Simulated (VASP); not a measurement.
# HfC (I4/mmm) in VASP: a series of runs

Runs on HfC. Level: LDA. Tasks: electric field gradients.

Program: VASP 6.6.1. These are calculated values, not measurements. Logs are shortened: lines on timing, memory, paths and dates and some standing lists are left out, and cuts for length are marked.

### 1 The cell of the first run

The structure is tetragonal, space group I4/mmm (No. 139). Conventional cell: a = 3.321 Å, b = 3.321 Å, c = 4.650 Å, α = 90.00°, β = 90.00°, γ = 90.00°. Hf (site symmetry 4/mmm) has 6 C at 2.33 to 2.35 Å within 3.1 Å. C (site symmetry 4/mmm) has 6 Hf at 2.33 to 2.35 Å within 3.1 Å.

### 2 Electric field gradients, LDA (equal xx and yy strain of +1 %)

Input file INCAR:

```
PREC     = Accurate       # precision mode
ENCUT    = 520            # plane-wave cutoff, eV
EDIFF    = 1E-8           # SCF threshold, eV
ISMEAR   = -1             # smearing method
SIGMA    = 0.05           # smearing width, eV
LREAL    = False          # projectors in reciprocal space
LASPH    = True           # aspherical terms in the spheres
NELM     = 120            # most SCF steps
ALGO     = Normal         # electronic algorithm
ISIF     = 2              # what is computed and relaxed
LWAVE    = False          # write WAVECAR
LCHARG   = False          # write CHGCAR
LEFG     = True         
NBANDS   = 14             # bands
GGA_COMPAT= False
```

Input file KPOINTS:

```
regular mesh
0
Gamma
  12 12 12
```

Input file POSCAR:

```
HfC
1.0
    0.0000000000      2.3482500000      2.3250000000
    2.3482500000      0.0000000000      2.3250000000
    2.3482500000      2.3482500000      0.0000000000
Hf C
1 1
Direct
    0.5000000000      0.5000000000      0.5000000000
    0.0000000000      0.0000000000      0.0000000000
```

Potentials or basis: VASP PAW LDA potentials, release 64 (Hf_pv, C).

Launch:

```bash
$ cat potpaw_LDA.64/Hf_pv/POTCAR potpaw_LDA.64/C/POTCAR > POTCAR
$ mpirun -np 1 vasp_std > vasp.out
```

OUTCAR:

```text
PREC = Accurate
   ENCUT = 520
   EDIFF = 1E-8
   ISMEAR = -1
   LREAL = False
   LASPH = True
   NELM = 120
   ISIF = 2

 ion  position               nearest neighbor table
   1  0.500  0.500  0.500-   2 2.33   2 2.33   2 2.35   2 2.35   2 2.35   2 2.35
   2  0.000  0.000  0.000-   1 2.33   1 2.33   1 2.35   1 2.35   1 2.35   1 2.35

  LATTYP: Found a body centered tetragonal cell.
 ALAT       =     3.3209269978
 C/A-ratio  =     1.4002114479

  Lattice vectors:

 A1 = (   0.0000000000,  -2.3482500000,  -2.3250000000)
 A2 = (   0.0000000000,   2.3482500000,  -2.3250000000)
 A3 = (   2.3482500000,   0.0000000000,   2.3250000000)

Analysis of symmetry for initial positions (statically):
=====================================================================
 Subroutine PRICEL returns:
 Original cell was already a primitive cell.

 Routine SETGRP: Setting up the symmetry group for a
 body centered tetragonal supercell.

 Subroutine GETGRP returns: Found 16 space group operations
 (whereof 16 operations were pure point group operations)
 out of a pool of 16 trial point group operations.

The static configuration has the point symmetry D_4h.

Analysis of symmetry for dynamics (positions and initial velocities):
=====================================================================
 Subroutine PRICEL returns:
 Original cell was already a primitive cell.

 Routine SETGRP: Setting up the symmetry group for a
 body centered tetragonal supercell.

 Subroutine GETGRP returns: Found 16 space group operations
 (whereof 16 operations were pure point group operations)
 out of a pool of 16 trial point group operations.

The dynamic configuration has the point symmetry D_4h.

 Subroutine INISYM returns: Found 16 space group operations
 (whereof 16 operations are pure point group operations),
 and found     1 'primitive' translations

----------------------------------------------------------------------------------------

                                     Primitive cell

  volume of cell :      25.6414

  direct lattice vectors                    reciprocal lattice vectors
     0.000000000  2.348250000  2.325000000    -0.212924518  0.212924518  0.215053763
     2.348250000  0.000000000  2.325000000     0.212924518 -0.212924518  0.215053763
     2.348250000  2.348250000  0.000000000     0.212924518  0.212924518 -0.215053763

  length of vectors
     3.304527661  3.304527661  3.320926998     0.370029488  0.370029488  0.370029488

  position of ions in fractional coordinates (direct lattice)
     0.500000000  0.500000000  0.500000000
     0.000000000  0.000000000  0.000000000

  ion indices of the primitive-cell ions
   primitive index   ion index
                 1           1
                 2           2

----------------------------------------------------------------------------------------

 KPOINTS: regular mesh

Automatic generation of k-mesh.
 Grid dimensions read from file:
 generate k-points for:   12   12   12

 Generating k-lattice:

  Cartesian coordinates                     Fractional coordinates (reciprocal lattice)
    -0.017743710  0.017743710  0.017921147     0.083333333  0.000000000  0.000000000
     0.017743710 -0.017743710  0.017921147     0.000000000  0.083333333  0.000000000
     0.017743710  0.017743710 -0.017921147     0.000000000  0.000000000  0.083333333

  Length of vectors
     0.030835791  0.030835791  0.030835791

  Shift w.r.t. Gamma in fractional coordinates (k-lattice)
     0.000000000  0.000000000  0.000000000

 Subroutine IBZKPT returns following result:
 ===========================================

 Found    163 irreducible k-points:

 Following reciprocal coordinates:
            Coordinates               Weight
  0.000000  0.000000  0.000000      1.000000
  0.083333  0.000000  0.000000      8.000000
  0.166667  0.000000  0.000000      8.000000
[... 32 lines left out ...]
   ISTART =      0    job   : 0-new  1-cont  2-samecut
   ICHARG =      2    charge: 1-file 2-atom 10-const
   ISPIN  =      1    spin polarized calculation?
   LNONCOLLINEAR =      F non collinear calculations
   LSORBIT =      F    spin-orbit coupling
   LASPH  =      T    aspherical Exc in radial PAW
   ENCUT  =  520.0 eV  38.22 Ry    6.18 a.u.   6.14  6.14  6.17*2*pi/ulx,y,z
   NELM   =    120;   NELMIN=  2; NELMDL= -5     # of ELM steps
   EDIFF  = 0.1E-07   stopping-criterion for ELM
   LREAL  =      F    real-space projection
   EDIFFG = 0.1E-06   stopping-criterion for IOM
   NSW    =      0    number of steps for IOM
   IBRION =     -1    ionic relax: 0-MD 1-quasi-New 2-CG
   NFREE  =      0    steps in history (QN), initial steepest desc. (CG)
   ISIF   =      2    stress and relaxation
   ISYM   =      2    0-nonsym 1-usesym 2-fastsym
   POTIM  = 0.5000    time-step for ionic-motion
   TEBEG  =    0.0;   TEEND  =   0.0 temperature during run
   PSTRESS=    0.0 pullay stress
   NELECT =      14.0000    total number of electrons
   NUPDOWN=      -1.0000    fix difference up-down
   EMIN   =  10.00;   EMAX   =-10.00  energy-range for DOS
   EFERMI =   0.00;   METHOD = LEGACY
   ISMEAR =    -1;   SIGMA  =   0.05  broadening in eV -4-tet -1-fermi 0-gaus
   EFERMI_NEDOS =   21; number of points for ismear=-14 and -15
   IALGO  =     38    algorithm
   IMIX   =      4    mixing-type and parameters
     AMIX     =   0.40;   BMIX     =  1.00
     AMIX_MAG =   1.60;   BMIX_MAG =  1.00
  volume/ion in A,a.u.               =      12.82        86.52
  Fermi-wavevector in a.u.,A,eV,Ry     =   1.338044  2.528536 24.359340  1.790361
  Thomas-Fermi vector in A             =   2.466545
   LORBIT       =      0    0 simple, 1 ext, 2 COOP (PROOUT), +10 PAW based schemes
   GGA     = CA    functional components
   LHFCALC =     F    Hartree Fock is set to
   AEXX    =    0.0000 exact exchange contribution
   IVDW    =     0    specifies the selected vdW correction
   LEPSILON=     F    determine dielectric tensor
   LRPA    =     F    only Hartree local field effects (RPA)
 non-spin polarized calculation
  energy-cutoff  :      520.00
  volume of cell :       25.64
 maximum number of plane-waves:       709
 NGX is ok and might be reduce to    28

 number of electron      14.0000001 magnetization

 Free energy of the ion-electron system (eV)
  ---------------------------------------------------
  ext. energy  EPLUGINS =         0.00000000
  ---------------------------------------------------
  free energy    TOTEN  =       -22.80718581 eV

  energy without entropy =      -22.80488445  energy(sigma->0) =      -22.80603513

 E-fermi :   5.7062     XC(G=0): -12.3918

 val. band max:        5.6608477528   @ k =   0.5000   0.0000   0.5000
 cond. band min:       5.7215362980   @ k =   0.4167   0.3333   0.0000
 fundamental gap:      0.0606885452
 Fermi energy:         5.7061925440

 k-point     1 :       0.0000    0.0000    0.0000
  band No.  band energies     occupation
      1     -23.8088      2.00000
      2     -23.8088      2.00000
      3     -23.7966      2.00000
      4      -6.3529      2.00000
      5       6.6903      0.00000
      6       6.6903      0.00000
      7       6.7383      0.00000
      8       6.9512      0.00000
      9       6.9512      0.00000
     10       7.0525      0.00000
     11       8.8860      0.00000
     12       9.0065      0.00000
     13      12.4170      0.00000
     14      16.6802      0.00000
[... 377 lines left out ...]
      1     -24.3814      2.00000
      2     -23.9808      2.00000
      3     -23.9044      2.00000
      4      -3.0479      2.00000
      5       0.3720      2.00000
      6       3.0057      2.00000
      7       3.0554      2.00000
      8       9.7188      0.00000
      9      10.5048      0.00000
     10      10.7071      0.00000
     11      14.2323      0.00000
     12      15.5877      0.00000
     13      16.1942      0.00000
     14      18.3799      0.00000

 [... further k-points ...]

------------------------ aborting loop because EDIFF is reached ----------------------------------------

  FORCE on cell =-STRESS in cart. coord.  units (eV):
  Direction    XX          YY          ZZ          XY          YZ          ZX
  --------------------------------------------------------------------------------------
  -------------------------------------------------------------------------------------
  Total       -2.6973561     -2.6973561     -2.1370337      0.0000000     -0.0000000      0.0000000
  in kB     -168.5416521   -168.5416521   -133.5304608      0.0000000     -0.0000000      0.0000000
  external PRESSURE =    -156.8712550 kB  Pullay stress =       0.0000000 kB

 VOLUME and BASIS-vectors are now :
 -----------------------------------------------------------------------------
  energy-cutoff  :      520.00
  volume of cell :       25.64
      direct lattice vectors                 reciprocal lattice vectors
     0.000000000  2.348250000  2.325000000    -0.212924518  0.212924518  0.215053763
     2.348250000  0.000000000  2.325000000     0.212924518 -0.212924518  0.215053763
     2.348250000  2.348250000  0.000000000     0.212924518  0.212924518 -0.215053763

 POSITION                                       TOTAL-FORCE (eV/Angst)
 -----------------------------------------------------------------------------------
      2.34825      2.34825      2.32500         0.000000      0.000000      0.000000
      0.00000      0.00000      0.00000        -0.000000     -0.000000      0.000000
 -----------------------------------------------------------------------------------
    total drift:                                0.000000      0.000000      0.000000

  FREE ENERGIE OF THE ION-ELECTRON SYSTEM (eV)
  ---------------------------------------------------
  free  energy   TOTEN  =       -22.8071858071 eV

  energy  without entropy=      -22.8048844545  energy(sigma->0) =      -22.80603513

 Electric field gradients (V/A^2)
---------------------------------------------------------------------
 ion       V_xx      V_yy      V_zz      V_xy      V_xz      V_yz
---------------------------------------------------------------------
   1      16.113    16.113   -32.226    -0.000    -0.000    -0.000
   2       0.753     0.753    -1.506    -0.000    -0.000    -0.000
---------------------------------------------------------------------

 Electric field gradients after diagonalization (V/A^2)
 (convention: |V_zz| > |V_xx| > |V_yy|)
----------------------------------------------------------------------
 ion       V_xx      V_yy      V_zz     asymmetry (V_yy - V_xx)/ V_zz
----------------------------------------------------------------------
   1      16.113    16.113   -32.226       0.000
   2       0.753     0.753    -1.506       0.000
----------------------------------------------------------------------

           NMR quadrupolar parameters

 Cq : quadrupolar parameter    Cq=e*Q*V_zz/h
 eta: asymmetry parameters     (V_yy - V_xx)/ V_zz
 Q  : nuclear electric quadrupole moment in mb (millibarn)
----------------------------------------------------------------------
 ion       Cq(MHz)       eta       Q (mb)
----------------------------------------------------------------------
   1      -0.078       0.000       1.000
   2      -0.004       0.000       1.000
----------------------------------------------------------------------
```

Run time: 64 s. Hardware: 1 thread of Intel Xeon 8481C, shared host; peak memory 0.19 GiB.

What came out:

| Item | Value |
| --- | --- |
| Free energy | -22.8072 eV |
| Pressure | -15.7 GPa |
| Band gap on the k mesh | zero (bands 7 and 8 overlap by 1.51 eV) |
| Largest electric field gradient by atom | Hf -32.2; C -1.5 V/Å² |

Levels at points of the mesh, in eV from the Fermi level:
```csv
k point,band 5,band 6,band 7,band 8,band 9,band 10
"(0.00, 0.00, 0.00)",0.98,0.98,1.03,1.25,1.25,1.35
"(0.50, 0.00, 0.00)",-6.05,-2.95,-2.93,5.04,5.12,5.56
"(0.50, 0.50, 0.00)",-2.46,-1.79,-0.12,-0.12,5.11,6.45
"(0.50, 0.00, 0.50)",-2.57,-1.77,-0.08,-0.05,5.10,6.38
```

Electric field gradients, principal values (V/Å²):
```tsv
atom	least	middle	greatest (by size)
1 Hf	16.113	16.113	-32.226
2 C	0.753	0.753	-1.506
```

Caveat: the cell differs from its parent crystal (equal xx and yy strain of +1 %); the cell stands under tension; without QUAD_EFG the Cq values of the log hold for a quadrupole moment of 1 mb, not for the nuclei; spin-orbit coupling is left out, which moves the levels of the heavy elements.

### 3 Electric field gradients, LDA (equal xx and yy strain of +1 %)

Input file INCAR:

```
SYSTEM = HfC
  PREC = Accurate
  ENCUT = 520
  EDIFF = 1E-8
  ISMEAR = -1
  SIGMA = 0.05
  LREAL = .FALSE.
  LASPH = .TRUE.
  NELM = 120
  ALGO = Normal
  ISIF = 2
  LWAVE = .FALSE.
  LCHARG = .FALSE.
  LEFG = .TRUE.
  NBANDS = 14
  GGA_COMPAT = .FALSE.
```

Input file KPOINTS:

```
regular mesh
0
G
  12 12 12
  0 0 0
```

POSCAR is that of step 2.

Potentials or basis: VASP PAW LDA potentials, release 64 (Hf_pv, C).

Launch:

```bash
$ cat potpaw_LDA.64/Hf_pv/POTCAR potpaw_LDA.64/C/POTCAR > POTCAR
$ mpirun -np 1 vasp_std > vasp.out
```

OUTCAR:

```text
SYSTEM = HfC
   PREC = Accurate
   ENCUT = 520
   EDIFF = 1E-8
   ISMEAR = -1
   LREAL = .FALSE.
   LASPH = .TRUE.
   NELM = 120
   ISIF = 2

 ion  position               nearest neighbor table
   1  0.500  0.500  0.500-   2 2.33   2 2.33   2 2.35   2 2.35   2 2.35   2 2.35
   2  0.000  0.000  0.000-   1 2.33   1 2.33   1 2.35   1 2.35   1 2.35   1 2.35

  LATTYP: Found a body centered tetragonal cell.
 ALAT       =     3.3209269978
 C/A-ratio  =     1.4002114479

  Lattice vectors:

 A1 = (   0.0000000000,  -2.3482500000,  -2.3250000000)
 A2 = (   0.0000000000,   2.3482500000,  -2.3250000000)
 A3 = (   2.3482500000,   0.0000000000,   2.3250000000)

Analysis of symmetry for initial positions (statically):
=====================================================================
 Subroutine PRICEL returns:
 Original cell was already a primitive cell.

 Routine SETGRP: Setting up the symmetry group for a
 body centered tetragonal supercell.

[... 597 lines left out ...]
      direct lattice vectors                 reciprocal lattice vectors
     0.000000000  2.348250000  2.325000000    -0.212924518  0.212924518  0.215053763
     2.348250000  0.000000000  2.325000000     0.212924518 -0.212924518  0.215053763
     2.348250000  2.348250000  0.000000000     0.212924518  0.212924518 -0.215053763

 POSITION                                       TOTAL-FORCE (eV/Angst)
 -----------------------------------------------------------------------------------
      2.34825      2.34825      2.32500         0.000000      0.000000      0.000000
      0.00000      0.00000      0.00000        -0.000000     -0.000000      0.000000
 -----------------------------------------------------------------------------------
    total drift:                                0.000000      0.000000      0.000000

  FREE ENERGIE OF THE ION-ELECTRON SYSTEM (eV)
  ---------------------------------------------------
  free  energy   TOTEN  =       -22.8071858071 eV

  energy  without entropy=      -22.8048844545  energy(sigma->0) =      -22.80603513

 Electric field gradients (V/A^2)
---------------------------------------------------------------------
 ion       V_xx      V_yy      V_zz      V_xy      V_xz      V_yz
---------------------------------------------------------------------
   1      16.113    16.113   -32.226    -0.000    -0.000    -0.000
   2       0.753     0.753    -1.506    -0.000    -0.000    -0.000
---------------------------------------------------------------------

 Electric field gradients after diagonalization (V/A^2)
 (convention: |V_zz| > |V_xx| > |V_yy|)
----------------------------------------------------------------------
 ion       V_xx      V_yy      V_zz     asymmetry (V_yy - V_xx)/ V_zz
----------------------------------------------------------------------
   1      16.113    16.113   -32.226       0.000
   2       0.753     0.753    -1.506       0.000
----------------------------------------------------------------------

           NMR quadrupolar parameters

 Cq : quadrupolar parameter    Cq=e*Q*V_zz/h
 eta: asymmetry parameters     (V_yy - V_xx)/ V_zz
 Q  : nuclear electric quadrupole moment in mb (millibarn)
----------------------------------------------------------------------
 ion       Cq(MHz)       eta       Q (mb)
----------------------------------------------------------------------
   1      -0.078       0.000       1.000
   2      -0.004       0.000       1.000
----------------------------------------------------------------------
```

OSZICAR:

```text
N       E                     dE             d eps       ncg     rms          rms(c)
DAV:   1     0.219340914997E+02    0.21934E+02   -0.77187E+03  4580   0.980E+02
DAV:   2    -0.244005405481E+02   -0.46335E+02   -0.43424E+02  5906   0.200E+02
DAV:   3    -0.260030159004E+02   -0.16025E+01   -0.15970E+01  5596   0.268E+01
DAV:   4    -0.260107425027E+02   -0.77266E-02   -0.77261E-02  5342   0.233E+00
DAV:   5    -0.260107931165E+02   -0.50614E-04   -0.50613E-04  5640   0.170E-01    0.560E+01
DAV:   6    -0.229384139855E+02    0.30724E+01   -0.12674E+01  5134   0.182E+01    0.403E+01
DAV:   7    -0.228349324389E+02    0.10348E+00   -0.64699E-01  5800   0.535E+00    0.252E+01
DAV:   8    -0.228174326093E+02    0.17500E-01   -0.12223E-01  5704   0.237E+00    0.717E+00
DAV:   9    -0.228075923595E+02    0.98402E-02   -0.34489E-02  5032   0.101E+00    0.215E+00
DAV:  10    -0.228071923841E+02    0.39998E-03   -0.17639E-03  5828   0.304E-01    0.801E-02
DAV:  11    -0.228071863848E+02    0.59992E-05   -0.97774E-05  5272   0.789E-02    0.563E-02
DAV:  12    -0.228071860982E+02    0.28659E-06   -0.21187E-06  5854   0.116E-02    0.278E-02
DAV:  13    -0.228071858002E+02    0.29800E-06   -0.72572E-07  5182   0.453E-03    0.130E-03
DAV:  14    -0.228071858071E+02   -0.68940E-08   -0.37007E-08  5584   0.139E-03
   1 F= -.22807186E+02 E0= -.22806035E+02  d E =-.230135E-02
```

stdout:

```text
POSCAR found type information on POSCAR HfC
 POSCAR found :  2 types and       2 ions
 scaLAPACK will be used
 LDA part: xc-table for (Slater(with rela. corr.)+CA(PZ))
 , standard interpolation
 POSCAR, INCAR and KPOINTS ok, starting setup
 FFT: planning ... GRIDC
 FFT: planning ... GRID_SOFT
 FFT: planning ... GRID
 WAVECAR not read
 entering main loop
ion   1

ion   2
```

Wall time 78 s (1 thread of Intel Xeon 8481C, shared host); peak memory 0.19 GiB.

What came out:

```yaml
Free_energy: -22.8072 eV
Pressure: -15.7 GPa
Band_gap_on_the_k_mesh: zero (bands 7 and 8 overlap by 1.51 eV)
Largest_electric_field_gradient_by_atom: Hf -32.2; C -1.5 V/Å²
```

Levels at points of the mesh, in eV from the Fermi level:
```csv
k point,band 5,band 6,band 7,band 8,band 9,band 10
"(0.00, 0.00, 0.00)",0.98,0.98,1.03,1.25,1.25,1.35
"(0.50, 0.00, 0.00)",-6.05,-2.95,-2.93,5.04,5.12,5.56
"(0.50, 0.50, 0.00)",-2.46,-1.79,-0.12,-0.12,5.11,6.45
"(0.50, 0.00, 0.50)",-2.57,-1.77,-0.08,-0.05,5.10,6.38
```

Electric field gradients, principal values (V/Å²):
```csv
atom,least,middle,greatest (by size)
1 Hf,16.113,16.113,-32.226
2 C,0.753,0.753,-1.506
```

Caveat: the cell differs from its parent crystal (equal xx and yy strain of +1 %); the cell stands under tension; without QUAD_EFG the Cq values of the log hold for a quadrupole moment of 1 mb, not for the nuclei; spin-orbit coupling is left out, which moves the levels of the heavy elements.

(Continued in part 2 of 2.)

The gap in the log of VASP goes by the Fermi energy; the results here count the filled bands.